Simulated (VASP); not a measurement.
Input of a VASP 6.6.1 run:

File INCAR:

```
ALGO = Normal
EDIFF = 1E-8
ENCUT = 500
GGA = PE
GGA_COMPAT = F
IBRION = 8
ISIF = 2
ISMEAR = 0
LASPH = T
LCHARG = F
LEPSILON = T
LREAL = F
LWAVE = F
NBANDS = 11
NELM = 120
NSW = 1
PREC = Accurate
SIGMA = 0.01
```

Contents of KPOINTS:

```
k-points
0
Gamma
  14 14 14
```

POSCAR

```
BAs
1.0
    0.0000000000      2.4045624827      2.4045624827
    2.4045624827      0.0000000000      2.4045624827
    2.4045624827      2.4045624827      0.0000000000
B As
1 1
Direct
    0.0000000000      0.0000000000      0.0000000000
    0.2500000000      0.2500000000      0.2500000000
```

Potentials or basis: VASP PAW PBE potentials, release 64 (B, As).

The run is started by

```console
$ cat potpaw_PBE.64/B/POTCAR potpaw_PBE.64/As/POTCAR > POTCAR
$ mpirun -np 1 vasp_std > vasp.out
```

(1) Predict the electronic dielectric tensor (diagonal).

(2) Predict the Born charges (mean of the diagonal).

(3) Estimate the highest phonon frequency at Γ, LO-TO splitting left out.

## Answers

(1) 9.85.

(2) B -0.47; As +0.47 e.

(3) 682 cm⁻¹.

Timing: the PBE phonon run behind this took 17 min (wall time) on one MPI rank of Intel Xeon (Emerald Rapids). The host was shared with other jobs, which can slow a run.
